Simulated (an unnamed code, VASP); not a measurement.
**Li2Se: VASP beside the unnamed code**

```
Li Se
1.0
     0.00000    2.99346    2.99346
     2.99346    0.00000    2.99346
     2.99346    2.99346    0.00000
Li Se
2 1
Direct
  0.25000 0.25000 0.25000
  0.75000 0.75000 0.75000
  0.00000 0.00000 0.00000
```

Alike in both runs: task single point; functional HSE06; k mesh 4 × 4 × 4; occupations fermi-dirac, width 0.001 eV; no spin polarisation.

|  | VASP | unnamed code |
| --- | --- | --- |
| version | VASP 6.6.1 | unnamed code |
| potentials or method | VASP PAW PBE potentials, release 64 (Li_sv, Se) | plane waves |
| plane-wave cutoff (eV) | 650 | 420 |
| valence electrons in the cell | 12 | 22 |

```csv
,VASP,unnamed code,unnamed code less VASP
gap on the k mesh at the Fermi level (eV),3.83,3.82,-0.010
pressure (GPa),-0.5,-0.3,+0.22
```

VASP's potentials hold 12 valence electrons a cell and the unnamed code's 22, so a difference there can come from the potentials and not from the codes. The unnamed code's warnings: stress exchange threshold loose, stress scf threshold loose.

The k mesh is coarse, so the values compare programs but aren't converged.

Time and hardware:

- unnamed code: 4.1 s of wall time on 4 threads of an Arm Neoverse V2, started by `dft run input.yaml --threads 4 --pin off --max-ram 3686MiB --backend cpu --events-out ev --progress --plain --runs-dir out`.

Each run was timed once on a host shared with other jobs, which can slow it. A time includes anything else that the run computed. The unnamed code was a development build.
